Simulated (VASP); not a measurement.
Wanted: the native input for a VASP 6.6.1 run.

```yaml
Task: single point
Functional: revPBE
Potentials_or_basis: VASP PAW PBE potentials, release 64 (Ni, Sb)
Cutoff: 520 eV
k_mesh: 8 × 8 × 6
Occupations: gaussian, width 0.05 eV
Spin: collinear spin
Starting_moments: "[0.05, 0.05, 0.0, 0.0] μB"
Dipole_correction: no
Further_INCAR_settings: ALGO = Normal; EDIFF = 1e-07; NBANDS = 27
```

The structure of NiSb lies in POSCAR:

```
NiSb
1.0
    4.0255362495      0.0000000000      0.0000000000
   -2.0127681247      3.4862166560      0.0000000000
    0.0000000000      0.0000000000      5.2313636908
Ni Sb
2 2
Direct
    0.0000000000      0.0000000000      0.0000000000
    0.0000000000      0.0000000000      0.5000000000
    0.3333333333      0.6666666667      0.2500000000
    0.6666666667      0.3333333333      0.7500000000
```

The input as run:

INCAR

```
ALGO = Normal ; EDIFF = 1E-7
ENCUT = 520 ; GGA = RE
ISIF = 2 ; ISMEAR = 0
ISPIN = 2 ; LASPH = T
LCHARG = T ; LELF = T
LMAXMIX = 4 ; LORBIT = 11
LREAL = F ; LVHAR = T
LWAVE = F ; MAGMOM = 0.05 0.05 0 0
NBANDS = 27 ; NELM = 150
PREC = Accurate ; SIGMA = 0.05
```

KPOINTS

```
k-points
0
Gamma
  8 8 6
```

Potentials or basis: VASP PAW PBE potentials, release 64 (Ni, Sb).

The run is started by

```bash
$ cat potpaw_PBE.64/Ni/POTCAR potpaw_PBE.64/Sb/POTCAR > POTCAR
$ mpirun -np 1 vasp_std > vasp.out
```

It gave:

The pressure is -2.1 GPa. The band gap on the k mesh is zero (filled and empty bands overlap). The net moment is 0.00 μB per cell and the valence electrons inside the program's atomic spheres are Ni 9.28; Sb 2.38.

Caveat: the PAW data sets were made with another functional, which shifts forces and pressure a little; spin-orbit coupling is left out, which moves the levels of the heavy elements.

Run time: 3.2 min on 1 thread of Intel(R) Xeon(R) Platinum 8259CL CPU @ 2.50GHz (Skylake/Cascade Lake), with other jobs on the host, peak memory 0.28 GiB.
